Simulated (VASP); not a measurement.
**InP3: relaxation of cell and atoms with PBE**

InP3:

```
CELL_PARAMETERS angstrom
-2.07143 2.07143 4.62709
2.07143 -2.07143 4.62709
2.07143 2.07143 -4.62709
ATOMIC_POSITIONS crystal
In 0.00000 0.00000 0.00000
P 0.50000 0.50000 0.00000
P 0.25000 0.75000 0.50000
P 0.75000 0.25000 0.50000
```

```yaml
Program: VASP 6.6.1
Task: relaxation of cell and atoms
Functional: PBE
Potentials_or_basis: VASP PAW PBE potentials, release 64 (In_d, P)
Cutoff: 600 eV
k_mesh: 6 × 6 × 6
Occupations: gaussian, width 0.1 eV
Spin: no spin polarisation
Dipole_correction: no
Further_INCAR_settings: ALGO = Normal; EDIFF = 1e-06; IBRION = 2; EDIFFG = -0.04; NSW = 90; ISIF = 3
```

```
Relaxed volume                         : 18.85 Å³/atom
Relaxed cell                           : a = 6.207 Å, b = 6.207 Å, c = 6.207 Å, α = 145.75°, β = 145.75°, γ = 49.22°
Space group after relaxing (to 0.05 Å) : I4/mmm (No. 139)
Energy gained by relaxing              : 182.5 meV/atom
Ionic steps                            : 15
Pressure after relaxing                : -0.1 GPa
Band gap on the k mesh                 : zero (band 14 reaches 8.62 eV, above the bottom of band 15 at 6.50 eV)
```

The path:
```tsv
step	energy change (eV)	largest force (eV/Å)	pressure (GPa)	volume (Å³)
1	0.0000	0.0000	-6.25	79.42
2	-0.2012	0.0000	0.61	70.83
3	-0.2012	0.0000	0.64	70.79
4	-0.2433	0.0000	1.15	70.65
5	-0.4409	0.0000	2.41	70.03
6	-0.5482	0.0000	8.98	67.87
7	-0.5735	0.0000	7.18	68.40
8	-0.5877	0.0000	7.00	68.66
9	-0.6232	0.0000	6.52	69.44
10	-0.6231	0.0000	6.21	70.92
11	-0.6323	0.0000	6.32	70.42
12	-0.6597	0.0000	5.26	71.12
13	-0.7143	0.0000	2.38	73.27
14	-0.7099	0.0000	-2.41	77.70
15	-0.7298	0.0000	-0.12	75.39
```

Final structure:
```xyz
4
Lattice="-1.8277 1.8277 5.6428 1.8277 -1.8277 5.6428 1.8277 1.8277 -5.6428" Properties=species:S:1:pos:R:3 pbc="T T T"
In    0.0000    0.0000    0.0000
P     0.0000    0.0000    5.6428
P     1.8277    0.0000    2.8214
P     0.0000    1.8277    2.8214
```

Levels at points of the mesh, in eV from the Fermi level:
| k point | band 12 | band 13 | band 14 | band 15 | band 16 | band 17 |
| --- | --- | --- | --- | --- | --- | --- |
| (0.00, 0.00, 0.00) | -1.86 | -1.86 | -0.30 | 1.08 | 1.25 | 3.31 |
| (0.50, 0.00, 0.00) | -0.89 | -0.78 | 0.44 | 0.53 | 0.55 | 1.58 |
| (0.50, 0.50, 0.00) | -4.47 | -3.03 | -1.29 | -0.97 | 0.38 | 3.12 |
| (0.50, 0.50, 0.50) | -2.21 | -1.27 | -1.27 | 0.00 | 1.67 | 4.16 |

It took 36 min on 1 thread of AMD EPYC 7R13 Processor (Zen 3), with other jobs on the host, peak memory 0.32 GiB.

Caveat: spin-orbit coupling is left out, which moves the levels of the heavy elements.
